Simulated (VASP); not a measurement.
# BiSb4 (P4mm) in VASP: single point with PBE

Aim: the single point of BiSb4 with PBE.

Program: VASP 6.6.1. These are calculated values, not measurements. Logs are shortened: lines on timing, memory, paths and dates and some standing lists are left out, and cuts for length are marked.

## (1) The cell of the first run

The structure is tetragonal, space group P4mm (No. 99). The conventional cell has a = 5.608 Å, b = 5.608 Å, c = 6.030 Å, α = 90.00°, β = 90.00°, γ = 90.00°. Within 3.9 Å of Sb (site symmetry 4mm) lie 6 Sb at 2.93 to 3.14 Å. Within 4.0 Å of Sb (site symmetry 2mm) lie 2 Bi at 3.08 Å and 8 Sb at 3.14 to 3.97 Å. Sb (site symmetry 4mm) has 6 Sb at 2.93 to 3.19 Å and 4 Bi at 3.97 Å within 4.0 Å. Within 4.0 Å of Bi (site symmetry 4mm) lie 8 Sb at 3.08 to 3.97 Å.

The cell was generated, and may not be a known phase.

## (2) Single point, PBE

Contents of INCAR:

```
SYSTEM = BiSb4
ALGO = Normal
EDIFF = 1E-6
ENCUT = 500
GGA = PE
GGA_COMPAT = .False.
ISIF = 2
ISMEAR = 0
LASPH = .True.
LCHARG = .False.
LREAL = .False.
LWAVE = .False.
NBANDS = 26
NELM = 120
PREC = Accurate
SIGMA = 0.2
```

Contents of KPOINTS:

```
k-points
0
Gamma
  3 3 3
  0 0 0
```

Contents of POSCAR:

```
BiSb4
1.0
    5.6077069301      0.0000000000      0.0000000000
    0.0000000000      5.6077069301      0.0000000000
    0.0000000000      0.0000000000      6.0304144309
Sb Bi
4 1
Direct
    0.5000000000      0.5000000000     -0.0838282128
    0.5000000000      0.0000000000      0.6822685982
    0.0000000000      0.5000000000      0.6822685982
    0.5000000000      0.5000000000      0.4305422625
    0.0000000000      0.0000000000      0.4725961239
```

Potentials or basis: VASP PAW PBE potentials, release 64 (Sb, Bi_d).

Launch:

```bash
$ cat potpaw_PBE.64/Sb/POTCAR potpaw_PBE.64/Bi_d/POTCAR > POTCAR
$ mpirun -np 1 vasp_std > vasp.out
```

OUTCAR:

```text
SYSTEM = BiSb4
   EDIFF = 1E-6
   ENCUT = 500
   GGA = PE
   ISIF = 2
   ISMEAR = 0
   LASPH = .True.
   LREAL = .False.
   NELM = 120
   PREC = Accurate

 ion  position               nearest neighbor table
   1  0.500  0.500  0.916-   4 2.93   4 3.10   3 3.14   2 3.14   2 3.14   3 3.14
   2  0.500  0.000  0.682-   5 3.08   5 3.08   1 3.14   1 3.14   4 3.19   4 3.19
   3  0.000  0.500  0.682-   5 3.08   5 3.08   1 3.14   1 3.14   4 3.19   4 3.19
   4  0.500  0.500  0.431-   1 2.93   1 3.10   3 3.19   2 3.19   2 3.19   3 3.19
   5  0.000  0.000  0.473-   2 3.08   3 3.08   3 3.08   2 3.08

  LATTYP: Found a simple tetragonal cell.
 ALAT       =     5.6077069301
 C/A-ratio  =     1.0753797419

  Lattice vectors:

 A1 = (   5.6077069301,   0.0000000000,   0.0000000000)
 A2 = (   0.0000000000,   5.6077069301,   0.0000000000)
 A3 = (   0.0000000000,   0.0000000000,   6.0304144309)

Analysis of symmetry for initial positions (statically):
=====================================================================
 Subroutine PRICEL returns:
 Original cell was already a primitive cell.

 Routine SETGRP: Setting up the symmetry group for a
 simple tetragonal supercell.

 Subroutine GETGRP returns: Found  8 space group operations
 (whereof  8 operations were pure point group operations)
 out of a pool of 16 trial point group operations.

The static configuration has the point symmetry C_4v.

Analysis of symmetry for dynamics (positions and initial velocities):
=====================================================================
 Subroutine PRICEL returns:
 Original cell was already a primitive cell.

 Routine SETGRP: Setting up the symmetry group for a
 simple tetragonal supercell.

 Subroutine GETGRP returns: Found  8 space group operations
 (whereof  8 operations were pure point group operations)
 out of a pool of 16 trial point group operations.

The dynamic configuration has the point symmetry C_4v.

 Subroutine INISYM returns: Found  8 space group operations
 (whereof  8 operations are pure point group operations),
 and found     1 'primitive' translations

----------------------------------------------------------------------------------------

                                     Primitive cell

  volume of cell :     189.6347

  direct lattice vectors                    reciprocal lattice vectors
     5.607706930  0.000000000  0.000000000     0.178326010  0.000000000  0.000000000
     0.000000000  5.607706930  0.000000000     0.000000000  0.178326010  0.000000000
     0.000000000  0.000000000  6.030414431     0.000000000  0.000000000  0.165826082

  length of vectors
     5.607706930  5.607706930  6.030414431     0.178326010  0.178326010  0.165826082

  position of ions in fractional coordinates (direct lattice)
     0.500000000  0.500000000  0.916171787
     0.500000000  0.000000000  0.682268598
     0.000000000  0.500000000  0.682268598
     0.500000000  0.500000000  0.430542262
     0.000000000  0.000000000  0.472596124

  ion indices of the primitive-cell ions
   primitive index   ion index
                 1           1
                 2           2
                 3           3
                 4           4
                 5           5

----------------------------------------------------------------------------------------

 KPOINTS: k-points

Automatic generation of k-mesh.
 Grid dimensions read from file:
 generate k-points for:    3    3    3

 Generating k-lattice:

  Cartesian coordinates                     Fractional coordinates (reciprocal lattice)
     0.059442003  0.000000000  0.000000000     0.333333333  0.000000000  0.000000000
     0.000000000  0.059442003  0.000000000     0.000000000  0.333333333  0.000000000
     0.000000000  0.000000000  0.055275361     0.000000000  0.000000000  0.333333333

  Length of vectors
     0.059442003  0.059442003  0.055275361

  Shift w.r.t. Gamma in fractional coordinates (k-lattice)
     0.000000000  0.000000000  0.000000000

 Subroutine IBZKPT returns following result:
 ===========================================

 Found      6 irreducible k-points:

 Following reciprocal coordinates:
            Coordinates               Weight
  0.000000  0.000000  0.000000      1.000000
  0.333333  0.000000  0.000000      4.000000
  0.333333  0.333333  0.000000      4.000000
  0.000000  0.000000  0.333333      2.000000
  0.333333  0.000000  0.333333      8.000000
  0.333333  0.333333  0.333333      8.000000
   k-points           NKPTS =      6   k-points in BZ     NKDIM =      6   number of bands    NBANDS=     26
   number of dos      NEDOS =    301   number of ions     NIONS =      5
   total plane-waves  NPLWV =  84672
   dimension x,y,z NGX =    42 NGY =   42 NGZ =   48
   dimension x,y,z NGXF=    84 NGYF=   84 NGZF=   96
   ions per type =               4   1
   NGX,Y,Z   is equivalent  to a cutoff of  12.45, 12.45, 13.23 a.u.
   NGXF,Y,Z  is equivalent  to a cutoff of  24.90, 24.90, 26.47 a.u.
 SYSTEM =  BiSb4
   PREC   = accura    normal or accurate (medium, high low for compatibility)
   ISTART =      0    job   : 0-new  1-cont  2-samecut
   ICHARG =      2    charge: 1-file 2-atom 10-const
   ISPIN  =      1    spin polarized calculation?
   LNONCOLLINEAR =      F non collinear calculations
   LSORBIT =      F    spin-orbit coupling
   LASPH  =      T    aspherical Exc in radial PAW
   ENCUT  =  500.0 eV  36.75 Ry    6.06 a.u.  10.22 10.22 10.99*2*pi/ulx,y,z
   NELM   =    120;   NELMIN=  2; NELMDL= -5     # of ELM steps
   EDIFF  = 0.1E-05   stopping-criterion for ELM
   LREAL  =      F    real-space projection
   EDIFFG = 0.1E-04   stopping-criterion for IOM
   NSW    =      0    number of steps for IOM
   IBRION =     -1    ionic relax: 0-MD 1-quasi-New 2-CG
   NFREE  =      0    steps in history (QN), initial steepest desc. (CG)
   ISIF   =      2    stress and relaxation
   ISYM   =      2    0-nonsym 1-usesym 2-fastsym
   POTIM  = 0.5000    time-step for ionic-motion
   TEBEG  =    0.0;   TEEND  =   0.0 temperature during run
   PSTRESS=    0.0 pullay stress
   NELECT =      35.0000    total number of electrons
   NUPDOWN=      -1.0000    fix difference up-down
   EMIN   =  10.00;   EMAX   =-10.00  energy-range for DOS
   EFERMI =   0.00;   METHOD = LEGACY
   ISMEAR =     0;   SIGMA  =   0.20  broadening in eV -4-tet -1-fermi 0-gaus
   EFERMI_NEDOS =   21; number of points for ismear=-14 and -15
   IALGO  =     38    algorithm
   IMIX   =      4    mixing-type and parameters
     AMIX     =   0.40;   BMIX     =  1.00
     AMIX_MAG =   1.60;   BMIX_MAG =  1.00
  volume/ion in A,a.u.               =      37.93       255.94
  Fermi-wavevector in a.u.,A,eV,Ry     =   0.932091  1.761396 11.820652  0.868793
  Thomas-Fermi vector in A             =   2.058652
   LORBIT       =      0    0 simple, 1 ext, 2 COOP (PROOUT), +10 PAW based schemes
   GGA     = PE    functional components
   LHFCALC =     F    Hartree Fock is set to
   AEXX    =    0.0000 exact exchange contribution
   IVDW    =     0    specifies the selected vdW correction
   LEPSILON=     F    determine dielectric tensor
   LRPA    =     F    only Hartree local field effects (RPA)
 non-spin polarized calculation
 Gauss-broadening in eV      SIGMA  =   0.20
  energy-cutoff  :      500.00
  volume of cell :      189.63
 maximum number of plane-waves:      4833
 NGX is ok and might be reduce to    42

 number of electron      35.0000009 magnetization

 Free energy of the ion-electron system (eV)
  ---------------------------------------------------
  ext. energy  EPLUGINS =         0.00000000
  ---------------------------------------------------
  free energy    TOTEN  =       -19.51381062 eV

  energy without entropy =      -19.48212535  energy(sigma->0) =      -19.49796798

 E-fermi :   4.7359     XC(G=0):  -8.4082

 val. band max:        4.5175221567   @ k =   0.0000   0.0000   0.0000
 cond. band min:       4.7762302973   @ k =   0.0000   0.0000   0.0000
 fundamental gap:      0.2587081406
 Fermi energy:         4.7359066357

 k-point     1 :       0.0000    0.0000    0.0000
  band No.  band energies     occupation
      1     -18.0402      2.00000
      2     -18.0242      2.00000
      3     -17.9832      2.00000
      4     -17.9832      2.00000
      5     -17.9640      2.00000
      6      -7.6234      2.00000
[... 18 lines left out ...]
     25       8.6503      0.00000
     26       9.5119      0.00000

 k-point     2 :       0.3333    0.0000    0.0000
  band No.  band energies     occupation
      1     -18.0388      2.00000
      2     -18.0245      2.00000
      3     -17.9834      2.00000
      4     -17.9831      2.00000
      5     -17.9635      2.00000
      6      -7.1477      2.00000
[... 18 lines left out ...]
     25       9.1844      0.00000
     26      10.1359      0.00000

 k-point     3 :       0.3333    0.3333    0.0000
  band No.  band energies     occupation
      1     -18.0374      2.00000
      2     -18.0248      2.00000
      3     -17.9833      2.00000
      4     -17.9833      2.00000
      5     -17.9630      2.00000
      6      -6.7009      2.00000
[... 18 lines left out ...]
     25       9.5808      0.00000
     26      10.0084      0.00000

 k-point     4 :       0.0000    0.0000    0.3333
  band No.  band energies     occupation
      1     -18.0402      2.00000
      2     -18.0242      2.00000
      3     -17.9832      2.00000
      4     -17.9832      2.00000
      5     -17.9639      2.00000
      6      -7.5217      2.00000
[... 18 lines left out ...]
     25       8.9969      0.00000
     26       8.9969      0.00000

 k-point     5 :       0.3333    0.0000    0.3333
  band No.  band energies     occupation
      1     -18.0388      2.00000
      2     -18.0245      2.00000
      3     -17.9834      2.00000
      4     -17.9832      2.00000
      5     -17.9634      2.00000
      6      -7.0461      2.00000
[... 18 lines left out ...]
     25       8.9808      0.00000
     26       9.9207      0.00000

 k-point     6 :       0.3333    0.3333    0.3333
  band No.  band energies     occupation
      1     -18.0374      2.00000
      2     -18.0248      2.00000
      3     -17.9834      2.00000
      4     -17.9833      2.00000
      5     -17.9629      2.00000
      6      -6.6027      2.00000
[... 18 lines left out ...]
     25       8.3975      0.00000
     26      10.2094      0.00000

------------------------ aborting loop because EDIFF is reached ----------------------------------------

  FORCE on cell =-STRESS in cart. coord.  units (eV):
  Direction    XX          YY          ZZ          XY          YZ          ZX
  --------------------------------------------------------------------------------------
  -------------------------------------------------------------------------------------
  Total        0.5948763      0.5948763      0.1736724      0.0000000      0.0000000      0.0000000
  in kB        5.0259655      5.0259655      1.4673158      0.0000000      0.0000000      0.0000000
  external PRESSURE =       3.8397489 kB  Pullay stress =       0.0000000 kB

 VOLUME and BASIS-vectors are now :
 -----------------------------------------------------------------------------
  energy-cutoff  :      500.00
  volume of cell :      189.63
      direct lattice vectors                 reciprocal lattice vectors
     5.607706930  0.000000000  0.000000000     0.178326010  0.000000000  0.000000000
     0.000000000  5.607706930  0.000000000     0.000000000  0.178326010  0.000000000
     0.000000000  0.000000000  6.030414431     0.000000000  0.000000000  0.165826082

 POSITION                                       TOTAL-FORCE (eV/Angst)
 -----------------------------------------------------------------------------------
      2.80385      2.80385      5.52490         0.000000     -0.000000      0.048487
      2.80385      0.00000      4.11436         0.000000     -0.000000      0.035634
      0.00000      2.80385      4.11436         0.000000     -0.000000      0.035634
      2.80385      2.80385      2.59635         0.000000     -0.000000     -0.054525
      0.00000      0.00000      2.84995         0.000000      0.000000     -0.065230
 -----------------------------------------------------------------------------------
    total drift:                               -0.000000     -0.000000     -0.000608

  FREE ENERGIE OF THE ION-ELECTRON SYSTEM (eV)
  ---------------------------------------------------
  free  energy   TOTEN  =       -19.5138106153 eV

  energy  without entropy=      -19.4821253482  energy(sigma->0) =      -19.49796798
```

Wall time 45 s (1 thread of Intel Xeon 8481C, shared host); peak memory 0.27 GiB.

What came out:

```
Free energy            : -19.5138 eV
Pressure               : 0.4 GPa
Largest force          : 0.065 eV/Å
Band gap on the k mesh : zero (an odd number of electrons rules out a gap without spin polarisation)
```

Forces on the atoms (eV/Å):
```
Sb   0.000  0.000  0.048
Sb   0.000  0.000  0.036
Sb   0.000  0.000  0.036
Sb   0.000  0.000 -0.055
Bi   0.000  0.000 -0.065
```

Stress tensor (GPa, compression positive):
```
0.50 0.00 0.00
0.00 0.50 0.00
0.00 0.00 0.15
```

Caveat: the k points lie up to 0.37 Å⁻¹ apart, too coarse for converged energies and pressures of a metal; spin-orbit coupling is left out, which moves the levels of the heavy elements; an odd number of electrons without spin polarisation forces a metal; a magnetic or distorted state may lie lower.

The gap in the log of VASP goes by the Fermi energy; the results here count the filled bands.